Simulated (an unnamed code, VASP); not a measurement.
**One calculation of CsBe6C3, two programs**

INCAR

```
PREC = Accurate
ENCUT = 520
EDIFF = 1E-7
ISMEAR = 0
SIGMA = 0.1
LREAL = False
LASPH = True
NELM = 150
ALGO = Normal
ISIF = 2
LWAVE = False
LCHARG = False
ISPIN = 2
MAGMOM = 0 0 0 0 0 0 0 1 1 1
LORBIT = 11
GGA = PE
NBANDS = 32
```

Contents of KPOINTS:

```
Automatic mesh
0
Gamma
  4 4 4
```

POSCAR

```
CsBe6C3
1.0
    2.7378712200     -6.3258922200      0.0000000000
    2.7378712200      6.3258922200      0.0000000000
    0.0000000000      0.0000000000      4.8510758800
Cs Be C
1 6 3
Direct
    0.0000000000      0.0000000000      0.5000000000
    0.0000000000      0.5000000000      0.5000000000
    0.5000000000      0.0000000000      0.5000000000
    0.5890242300      0.4109757700      0.2500000000
    0.5890242300      0.4109757700      0.7500000000
    0.4109757700      0.5890242300      0.2500000000
    0.4109757700      0.5890242300      0.7500000000
    0.6780484600      0.3219515400      0.5000000000
    0.3219515400      0.6780484600      0.5000000000
    0.5000000000      0.5000000000      0.0000000000
```

Input for the unnamed code:

```yaml
crystal:
  lattice:
    - [2.73787122, -6.32589222, 0.0]
    - [2.73787122, 6.32589222, 0.0]
    - [0.0, 0.0, 4.85107588]
  atoms:
    - { symbol: Cs, position: [0.0, 0.0, 0.5] }
    - { symbol: Be, position: [0.0, 0.5, 0.5] }
    - { symbol: Be, position: [0.5, 0.0, 0.5] }
    - { symbol: Be, position: [0.58902423, 0.41097577, 0.25] }
    - { symbol: Be, position: [0.58902423, 0.41097577, 0.75] }
    - { symbol: Be, position: [0.41097577, 0.58902423, 0.25] }
    - { symbol: Be, position: [0.41097577, 0.58902423, 0.75] }
    - { symbol: C, position: [0.67804846, 0.32195154, 0.5], spin: 1.0 }
    - { symbol: C, position: [0.32195154, 0.67804846, 0.5], spin: 1.0 }
    - { symbol: C, position: [0.5, 0.5, 0.0], spin: 1.0 }
basis:
  ecutwfc: 420
kpoints:
  mp_grid: { grid: [4, 4, 4] }
hamiltonian:
  xc: pbe
scf:
  occupations: { method: gaussian, width: 0.1 }
  lower_state_search: "off"
output:
  forces: true
  stress: true
  eigenvalues: true
  populations: true
magnetization:
  spin_polarized: true
```

Alike in both runs: task single point; functional PBE; k mesh 4 × 4 × 4; occupations gaussian, width 0.1 eV; collinear spin.

```csv
,VASP,unnamed code
version,VASP 6.6.1,unnamed code
potentials or method,"VASP PAW PBE potentials, release 64 (Cs_sv, Be, C)","scalar-relativistic, plane waves, PAW"
plane-wave cutoff (eV),520,420
valence electrons in the cell,33,33
```

The unnamed code gave:

| Property | Result |
| --- | --- |
| gap on the k mesh at the Fermi level (eV) | none |
| pressure (GPa) | 1.8 |
| traceless stress, the component that is largest in VASP (GPa) | -2.65 |
| rms of the force components (eV/Å) | 0.170 |
| net moment per atom (μB) | 0.00 |

Question: Estimate VASP's values.

Answer: gap on the k mesh at the Fermi level (eV): none; pressure (GPa): 1.8; traceless stress, the component that is largest in VASP (GPa): -2.67; rms of the force components (eV/Å): 0.170; net moment per atom (μB): 0.00.

Atom by atom the forces differ by 0.003 eV/Å (rms over components). A gap of «none» marks a metal or a gap that the smearing closes. With one functional, cell and mesh, what is left measures potentials, basis and numerics. The unnamed code's warnings: seeded moment not kept.

Spin-orbit coupling is off throughout.

How long it took:

|  | unnamed code | VASP |
| --- | --- | --- |
| wall time | 21 s | not given |
| run on | 1 thread | 1 core |
| processor | Arm Neoverse V2 | Intel Xeon Platinum 8488C (Sapphire Rapids) |
| launch command | `dft run input.yaml --threads 1 --pin off --max-ram 2560MiB --backend cpu --events-out ev --progress --plain --runs-dir out` | `mpirun -np 1 vasp_std > vasp.out` |

Each run was timed once on a host shared with other jobs, which can slow it. A run may also have computed things that aren't shown. The unnamed code was a development build. These times show the scale of the cost.
